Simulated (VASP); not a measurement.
# LaTlO2 (P1) in VASP: single point with PBEsol

Aim: the single point of LaTlO2 with PBEsol.

All numbers are computed with VASP 6.6.1; they aren't measurements. Logs are shortened: lines on timing, memory, paths and dates and some standing lists are left out, and cuts for length are marked.

### 1 The cell of the first run

The typed cell holds 8 atoms: a = 3.797 Å, b = 4.228 Å, c = 10.589 Å, α = 89.89°, β = 89.93°, γ = 90.01°.

### 2 Single point, PBEsol

Input file INCAR:

```
ALGO     = Normal         # electronic algorithm
EDIFF    = 1E-6           # SCF threshold, eV
ENCUT    = 520            # plane-wave cutoff, eV
GGA      = PS             # functional
ISIF     = 2              # what is computed and relaxed
ISMEAR   = -1             # smearing method
LASPH    = True           # aspherical terms in the spheres
LCHARG   = False          # write CHGCAR
LREAL    = False          # projectors in reciprocal space
LWAVE    = False          # write WAVECAR
NBANDS   = 46             # bands
NELM     = 100            # most SCF steps
PREC     = Accurate       # precision mode
SIGMA    = 0.05           # smearing width, eV
```

Input file KPOINTS:

```
k-points
0
Gamma
  4 4 2
```

Input file POSCAR:

```
LaTlO2
1.0
    3.7971123423     -0.0002747070      0.0024764435
   -0.0001955920      4.2279468452      0.0033929195
    0.0068850091      0.0112794188     10.5887968094
Tl O La
2 4 2
Direct
   -0.0057434203      0.0344347242      0.9019506803
    0.4945900848      0.5363193893      0.1106779387
   -0.0064417834      0.4534484329      0.7697112057
    0.4955252118     -0.0445377134      0.2426408091
   -0.0053635798      0.4884817642      0.4761184510
    0.4944216106     -0.0117534759      0.5362225790
   -0.0050503453     -0.0122953910      0.3885972686
    0.4941197066      0.4867173684      0.6236713308
```

Potentials or basis: VASP PAW PBE potentials, release 64 (Tl_d, O, La).

The run is started by

```
$ cat potpaw_PBE.64/Tl_d/POTCAR potpaw_PBE.64/O/POTCAR potpaw_PBE.64/La/POTCAR > POTCAR
$ mpirun -np 1 vasp_std > vasp.out
```

OUTCAR:

```text
EDIFF = 1E-6
   ENCUT = 520
   GGA = PS
   ISIF = 2
   ISMEAR = -1
   LASPH = True
   LREAL = False
   NELM = 100
   PREC = Accurate

 ion  position               nearest neighbor table
   1  0.994  0.034  0.902-   3 2.26   3 2.83   2 3.59   2 3.59   2 3.60   2 3.61
   2  0.495  0.536  0.111-   4 2.26   4 2.82   1 3.59   1 3.59   1 3.60   1 3.61
   3  0.994  0.453  0.770-   1 2.26   8 2.45   8 2.45   1 2.83
   4  0.496  0.955  0.243-   2 2.26   7 2.45   7 2.45   2 2.82
   5  0.995  0.488  0.476-   7 2.30   7 2.31   8 2.46   8 2.46
   6  0.494  0.988  0.536-   8 2.30   8 2.31   7 2.46   7 2.46
   7  0.995  0.988  0.389-   5 2.30   5 2.31   4 2.45   4 2.45   6 2.46   6 2.46
   8  0.494  0.487  0.624-   6 2.30   6 2.31   3 2.45   3 2.45   5 2.46   5 2.46

  LATTYP: Found a triclinic cell.
 ALAT       =    11.2443824030
 B/A-ratio  =     0.3376897924
 C/A-ratio  =     0.3760053740
 COS(alpha) =     0.0001180845
 COS(beta)  =     0.0017986727
 COS(gamma) =     0.3364633924

  Lattice vectors:

 A1 = (   3.7902273332,  -0.0115541258, -10.5863203659)
 A2 = (   3.7971123423,  -0.0002747070,   0.0024764435)
 A3 = (   0.0001955920,  -4.2279468452,  -0.0033929195)

Analysis of symmetry for initial positions (statically):
=====================================================================
 Subroutine PRICEL returns:
 Original cell was already a primitive cell.

 Routine SETGRP: Setting up the symmetry group for a
 triclinic supercell.

 Subroutine GETGRP returns: Found  1 space group operations
 (whereof  1 operations were pure point group operations)
 out of a pool of  2 trial point group operations.

The static configuration has the point symmetry C_1 .

Analysis of symmetry for dynamics (positions and initial velocities):
=====================================================================
 Subroutine PRICEL returns:
 Original cell was already a primitive cell.

 Routine SETGRP: Setting up the symmetry group for a
 triclinic supercell.

 Subroutine GETGRP returns: Found  1 space group operations
 (whereof  1 operations were pure point group operations)
 out of a pool of  2 trial point group operations.

The dynamic configuration has the point symmetry C_1 .

 Subroutine INISYM returns: Found  1 space group operations
 (whereof  1 operations are pure point group operations),
 and found     1 'primitive' translations

----------------------------------------------------------------------------------------

                                     Primitive cell

  volume of cell :     169.9922

  direct lattice vectors                    reciprocal lattice vectors
     3.797112342 -0.000274707  0.002476443     0.263358136  0.000012321 -0.000171253
    -0.000195592  4.227946845  0.003392920     0.000017276  0.236521625 -0.000251959
     0.006885009  0.011279419 10.588796809    -0.000061598 -0.000075790  0.094439557

  length of vectors
     3.797113160  4.227948211 10.588805055     0.263358192  0.236521760  0.094439607

  position of ions in fractional coordinates (direct lattice)
     0.994256580  0.034434724  0.901950680
     0.494590085  0.536319389  0.110677939
     0.993558217  0.453448433  0.769711206
     0.495525212  0.955462287  0.242640809
     0.994636420  0.488481764  0.476118451
     0.494421611  0.988246524  0.536222579
     0.994949655  0.987704609  0.388597269
     0.494119707  0.486717368  0.623671331

  ion indices of the primitive-cell ions
   primitive index   ion index
                 1           1
                 2           2
                 3           3
                 4           4
                 5           5
                 6           6
                 7           7
                 8           8

----------------------------------------------------------------------------------------

 KPOINTS: k-points

Automatic generation of k-mesh.
 Grid dimensions read from file:
 generate k-points for:    4    4    2

 Generating k-lattice:

  Cartesian coordinates                     Fractional coordinates (reciprocal lattice)
     0.065839534  0.000003080 -0.000042813     0.250000000  0.000000000  0.000000000
     0.000004319  0.059130406 -0.000062990     0.000000000  0.250000000 -0.000000000
    -0.000030799 -0.000037895  0.047219778    -0.000000000  0.000000000  0.500000000

  Length of vectors
     0.065839548  0.059130440  0.047219804

  Shift w.r.t. Gamma in fractional coordinates (k-lattice)
     0.000000000  0.000000000  0.000000000

 Subroutine IBZKPT returns following result:
 ===========================================

 Found     20 irreducible k-points:

 Following reciprocal coordinates:
            Coordinates               Weight
  0.000000  0.000000  0.000000      1.000000
  0.250000 -0.000000  0.000000      2.000000
  0.500000 -0.000000  0.000000      1.000000
  0.000000  0.250000 -0.000000      2.000000
  0.250000  0.250000  0.000000      2.000000
  0.500000  0.250000  0.000000      2.000000
[... 12 lines left out ...]
  0.250000  0.500000  0.500000      2.000000
  0.500000  0.500000  0.500000      1.000000
   k-points           NKPTS =     20   k-points in BZ     NKDIM =     20   number of bands    NBANDS=     46
   number of dos      NEDOS =    301   number of ions     NIONS =      8
   total plane-waves  NPLWV =  71680
   dimension x,y,z NGX =    28 NGY =   32 NGZ =   80
   dimension x,y,z NGXF=    56 NGYF=   64 NGZF=  160
   ions per type =               2   4   2
   NGX,Y,Z   is equivalent  to a cutoff of  12.26, 12.58, 12.56 a.u.
   NGXF,Y,Z  is equivalent  to a cutoff of  24.52, 25.17, 25.12 a.u.
 SYSTEM =  unknown system
   PREC   = accura    normal or accurate (medium, high low for compatibility)
   ISTART =      0    job   : 0-new  1-cont  2-samecut
   ICHARG =      2    charge: 1-file 2-atom 10-const
   ISPIN  =      1    spin polarized calculation?
   LNONCOLLINEAR =      F non collinear calculations
   LSORBIT =      F    spin-orbit coupling
   LASPH  =      T    aspherical Exc in radial PAW
   ENCUT  =  520.0 eV  38.22 Ry    6.18 a.u.   7.06  7.86 19.69*2*pi/ulx,y,z
   NELM   =    100;   NELMIN=  2; NELMDL= -5     # of ELM steps
   EDIFF  = 0.1E-05   stopping-criterion for ELM
   LREAL  =      F    real-space projection
   EDIFFG = 0.1E-04   stopping-criterion for IOM
   NSW    =      0    number of steps for IOM
   IBRION =     -1    ionic relax: 0-MD 1-quasi-New 2-CG
   NFREE  =      0    steps in history (QN), initial steepest desc. (CG)
   ISIF   =      2    stress and relaxation
   ISYM   =      2    0-nonsym 1-usesym 2-fastsym
   POTIM  = 0.5000    time-step for ionic-motion
   TEBEG  =    0.0;   TEEND  =   0.0 temperature during run
   PSTRESS=    0.0 pullay stress
   NELECT =      72.0000    total number of electrons
   NUPDOWN=      -1.0000    fix difference up-down
   EMIN   =  10.00;   EMAX   =-10.00  energy-range for DOS
   EFERMI =   0.00;   METHOD = LEGACY
   ISMEAR =    -1;   SIGMA  =   0.05  broadening in eV -4-tet -1-fermi 0-gaus
   EFERMI_NEDOS =   21; number of points for ismear=-14 and -15
   IALGO  =     38    algorithm
   IMIX   =      4    mixing-type and parameters
     AMIX     =   0.40;   BMIX     =  1.00
     AMIX_MAG =   1.60;   BMIX_MAG =  1.00
  volume/ion in A,a.u.               =      21.25       143.40
  Fermi-wavevector in a.u.,A,eV,Ry     =   1.229446  2.323315 20.565703  1.511537
  Thomas-Fermi vector in A             =   2.364333
   LORBIT       =      0    0 simple, 1 ext, 2 COOP (PROOUT), +10 PAW based schemes
   GGA     = PS    functional components
   LHFCALC =     F    Hartree Fock is set to
   AEXX    =    0.0000 exact exchange contribution
   IVDW    =     0    specifies the selected vdW correction
   LEPSILON=     F    determine dielectric tensor
   LRPA    =     F    only Hartree local field effects (RPA)
 non-spin polarized calculation
  energy-cutoff  :      520.00
  volume of cell :      169.99
 maximum number of plane-waves:      4630
   NGX = 15   NGY = 15   NGZ = 39

 number of electron      71.9999997 magnetization

 Free energy of the ion-electron system (eV)
  ---------------------------------------------------
  ext. energy  EPLUGINS =         0.00000000
  ---------------------------------------------------
  free energy    TOTEN  =       -55.10296004 eV

  energy without entropy =      -55.10290538  energy(sigma->0) =      -55.10293271

 E-fermi :   4.5090     XC(G=0):  -9.6917

 val. band max:        4.0581339279   @ k =  -0.2500   0.2500   0.0000
 cond. band min:       4.9189276374   @ k =   0.5000   0.5000   0.5000
 fundamental gap:      0.8607937095
 Fermi energy:         4.5089869788

 k-point     1 :       0.0000    0.0000    0.0000
  band No.  band energies     occupation
      1     -25.5388      2.00000
      2     -25.3170      2.00000
      3     -13.0971      2.00000
      4     -12.1744      2.00000
      5     -11.7015      2.00000
      6     -11.6511      2.00000
[... 38 lines left out ...]
     45       9.5564      0.00000
     46       9.7645      0.00000

 k-point     2 :       0.2500   -0.0000    0.0000
  band No.  band energies     occupation
      1     -25.4618      2.00000
      2     -25.3025      2.00000
      3     -12.8301      2.00000
      4     -12.5440      2.00000
      5     -12.2310      2.00000
      6     -11.7215      2.00000
[... 38 lines left out ...]
     45       9.5381      0.00000
     46       9.5546      0.00000

 k-point     3 :       0.5000   -0.0000    0.0000
  band No.  band energies     occupation
      1     -25.3354      2.00000
      2     -25.3354      2.00000
      3     -12.9100      2.00000
      4     -12.9080      2.00000
      5     -11.9789      2.00000
      6     -11.9757      2.00000
[... 38 lines left out ...]
     45       9.5281      0.00000
     46       9.5294      0.00000

 k-point     4 :       0.0000    0.2500   -0.0000
  band No.  band energies     occupation
      1     -25.4845      2.00000
      2     -25.3263      2.00000
      3     -13.2233      2.00000
      4     -12.5759      2.00000
      5     -12.1362      2.00000
      6     -11.9025      2.00000
[... 724 lines left out ...]
     45       9.7791      0.00000
     46       9.8003      0.00000

 k-point    19 :       0.2500    0.5000    0.5000
  band No.  band energies     occupation
      1     -25.3363      2.00000
      2     -25.3361      2.00000
      3     -13.2534      2.00000
      4     -13.2531      2.00000
      5     -12.2714      2.00000
      6     -12.2676      2.00000
[... 38 lines left out ...]
     45       9.6564      0.00000
     46       9.6614      0.00000

 k-point    20 :       0.5000    0.5000    0.5000
  band No.  band energies     occupation
      1     -25.2888      2.00000
      2     -25.2887      2.00000
      3     -13.3966      2.00000
      4     -13.3959      2.00000
      5     -12.2368      2.00000
      6     -12.2339      2.00000
[... 38 lines left out ...]
     45       9.5551      0.00000
     46       9.5623      0.00000

------------------------ aborting loop because EDIFF is reached ----------------------------------------

  FORCE on cell =-STRESS in cart. coord.  units (eV):
  Direction    XX          YY          ZZ          XY          YZ          ZX
  --------------------------------------------------------------------------------------
  -------------------------------------------------------------------------------------
  Total       -0.1412911     -0.0370377     -0.1086784      0.0032011     -0.0192274     -0.0055726
  in kB       -1.3316693     -0.3490800     -1.0242939      0.0301709     -0.1812187     -0.0525213
  external PRESSURE =      -0.9016811 kB  Pullay stress =       0.0000000 kB

 VOLUME and BASIS-vectors are now :
 -----------------------------------------------------------------------------
  energy-cutoff  :      520.00
  volume of cell :      169.99
      direct lattice vectors                 reciprocal lattice vectors
     3.797112342 -0.000274707  0.002476443     0.263358136  0.000012321 -0.000171253
    -0.000195592  4.227946845  0.003392920     0.000017276  0.236521625 -0.000251959
     0.006885009  0.011279419 10.588796809    -0.000061598 -0.000075790  0.094439557

 POSITION                                       TOTAL-FORCE (eV/Angst)
 -----------------------------------------------------------------------------------
      3.78151      0.15549      9.55315        -0.000096     -0.018814      0.017355
      1.87867      2.26864      1.17499        -0.000179     -0.020508     -0.018499
      3.77786      1.92556      8.15431        -0.000109      0.019140     -0.023950
      1.88305      4.04224      2.57374        -0.000241      0.019456      0.023989
      3.77993      2.07037      5.04564         0.000204     -0.000151     -0.009171
      1.88087      4.18417      5.68253        -0.000311     -0.000512      0.005428
      3.78042      4.18007      4.12059        -0.000322      0.000697      0.007109
      1.88043      2.06471      6.60680         0.001054      0.000692     -0.002262
 -----------------------------------------------------------------------------------
    total drift:                               -0.000145      0.000383      0.000400

  FREE ENERGIE OF THE ION-ELECTRON SYSTEM (eV)
  ---------------------------------------------------
  free  energy   TOTEN  =       -55.1029600402 eV

  energy  without entropy=      -55.1029053786  energy(sigma->0) =      -55.10293271
```

It took 4 min on 1 thread of Intel Xeon Platinum 8559C (Emerald Rapids), shared host; peak memory 0.34 GiB.

Results:

```yaml
Free_energy: -55.1030 eV
Pressure: -0.1 GPa
Largest_force: 0.031 eV/Å
Band_gap_on_the_k_mesh: 0.86 eV (least direct gap 1.14 eV)
```

Forces on the atoms (eV/Å):
```
Tl   0.000 -0.019  0.017
Tl   0.000 -0.021 -0.018
O    0.000  0.019 -0.024
O    0.000  0.019  0.024
O    0.000  0.000 -0.009
O    0.000 -0.001  0.005
La   0.000  0.001  0.007
La   0.001  0.001 -0.002
```

Levels at points of the mesh, in eV from the valence-band top:
```csv
k point,band 33,band 34,band 35,band 36,band 37,band 38,band 39,band 40
"(0.00, 0.00, 0.00)",-0.63,-0.60,-0.33,-0.15,2.11,3.90,4.85,5.30
"(0.50, 0.00, 0.00)",-0.77,-0.77,-0.21,-0.20,1.50,1.51,4.65,4.65
"(0.00, 0.50, 0.00)",-0.75,-0.74,-0.61,-0.59,3.20,3.22,4.76,4.76
"(0.50, 0.50, 0.00)",-0.80,-0.80,-0.26,-0.25,0.88,0.89,4.60,4.61
"(0.00, 0.00, 0.50)",-0.64,-0.60,-0.57,-0.15,2.35,3.79,4.66,5.16
"(0.50, 0.00, 0.50)",-0.71,-0.71,-0.31,-0.31,1.53,1.54,4.58,4.58
"(0.00, 0.50, 0.50)",-0.75,-0.74,-0.66,-0.64,3.12,3.14,4.74,4.74
"(0.50, 0.50, 0.50)",-0.73,-0.73,-0.38,-0.37,0.86,0.86,4.56,4.56
```

Caveat: the PAW data sets were made with another functional, which shifts forces and pressure a little; spin-orbit coupling is left out, which moves the levels of the heavy elements. A k mesh can miss the band edges.
